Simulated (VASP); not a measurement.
A run of VASP 6.6.1 is set up as follows.

Contents of INCAR:

```
PREC = Accurate
ENCUT = 600
EDIFF = 1E-6
ISMEAR = -1
SIGMA = 0.05
LREAL = False
LASPH = True
NELM = 120
ALGO = Normal
ISIF = 2
LWAVE = False
LCHARG = False
GGA = CA
NBANDS = 28
GGA_COMPAT = False
```

KPOINTS

```
Automatic mesh
0
Gamma
  4 4 4
```

POSCAR

```
BaZrO3
1.0
    4.1913400000      0.0000000000      0.0000000000
    0.0000000000      4.1913400000      0.0000000000
    0.0000000000      0.0000000000      4.1913400000
Ba Zr O
1 1 3
Direct
    0.0000000000      0.0000000000      0.0000000000
    0.5000000000      0.5000000000      0.5000000000
    0.0000000000      0.5000000000      0.5000000000
    0.5000000000      0.0000000000      0.5000000000
    0.5000000000      0.5000000000      0.0000000000
```

Potentials or basis: VASP PAW LDA potentials, release 64 (Ba_sv, Zr_sv, O).

Launch:

```sh
$ cat potpaw_LDA.64/Ba_sv/POTCAR potpaw_LDA.64/Zr_sv/POTCAR potpaw_LDA.64/O/POTCAR > POTCAR
$ mpirun -np 1 vasp_std > vasp.out
```

Task: Estimate the band gap on the k mesh.

Result: 3.06 eV (least direct gap 3.28 eV).

Task: Estimate the pressure.

Result: -4.0 GPa.

Caveat: the cell stands under tension; spin-orbit coupling is left out, which moves the levels of the heavy elements. A k mesh can miss the band edges.

The LDA single point behind this (5 atoms in its input) took 21 s (wall time) on one MPI rank of Intel Xeon Platinum 8259CL (Skylake/Cascade Lake). The host was shared with other jobs.
